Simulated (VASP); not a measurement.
The system is HoMoN2.

```
Ho Mo N
1.0
     4.24224    0.00000    0.00000
    -2.12112    3.67389    0.00000
     0.00000    0.00000    4.81088
Ho Mo N
1 1 2
Direct
  0.66667 0.33333 0.42881
  0.00000 0.00000 0.89140
  0.00000 0.00000 0.22744
  0.66667 0.33333 0.93842
```

The cell was generated, and may not be a known phase.

```yaml
Program: VASP 6.6.1
Task: relaxation of cell and atoms
Functional: PBE
Potentials_or_basis: VASP PAW PBE potentials, release 64 (Ho_3, Mo_sv, N), 4f in core
Cutoff: 600 eV
k_mesh: 4 × 4 × 3
Occupations: gaussian, width 0.15 eV
Spin: collinear spin
Starting_moments: "[0.0, 1.0, 0.0, 0.0] μB"
```

At the start: pressure -8.0 GPa; volume 18.74 Å³/atom.

Task: How do energy, volume and symmetry change on relaxing?

Result: Over 15 steps the energy falls by 972.8 meV/atom and the volume is 14.00 Å³/atom (-25.3 %); space group P3m1 (No. 156, to 0.1 Å) before, P-6m2 (No. 187, to 0.1 Å); moment 0.00 μB per cell.

The path:
```tsv
step	energy change (eV)	largest force (eV/Å)	pressure (GPa)	volume (Å³)
1	0.0000	8.4290	-8.04	74.98
2	-2.1302	3.7537	-19.12	64.67
3	-2.2219	3.6649	-16.10	63.44
4	-1.8756	2.2590	56.23	46.87
5	-3.0540	3.1310	5.86	55.11
6	-3.8110	1.5083	1.85	55.56
7	-3.8197	1.4959	2.03	55.60
8	-3.8206	1.4994	1.97	55.59
9	-3.8715	0.3498	-2.69	56.96
10	-3.8806	0.1773	-1.56	56.56
11	-3.8833	0.1736	1.41	55.65
12	-3.8847	0.1749	0.29	55.99
13	-3.8868	0.1462	0.17	55.99
14	-3.8895	0.0766	-0.08	56.01
15	-3.8911	0.0606	-0.03	55.99
```

Final structure:
```xyz
4
Lattice="3.7473 0.0000 0.0000 -1.8737 3.2453 0.0000 0.0000 0.0000 4.6040" Properties=species:S:1:pos:R:3 pbc="T T T"
Ho    1.8737    1.0818    1.7177
Mo    0.0000    0.0000    4.0191
N     0.0000    0.0000    1.6892
N     1.8737    1.0818    4.0196
```

Caveat: the k points lie up to 0.48 Å⁻¹ apart in the final cell; the magnetic or orbital state may not be the lowest; the volume moved by over 15 % at a fixed basis, so the end points are rough; the moments typed at the start vanished in this run; the relaxation stopped at a loose force limit of 0.08 eV/Å, so its end isn't a converged minimum.

Cost: the PBE cell relaxation behind this (4 atoms in its input) took 16 min (wall time) on one MPI rank of AMD EPYC 7R43 (Zen 3). Command: `mpirun -np 1 vasp_std > vasp.out`. The host was shared with other jobs, which can slow a run.
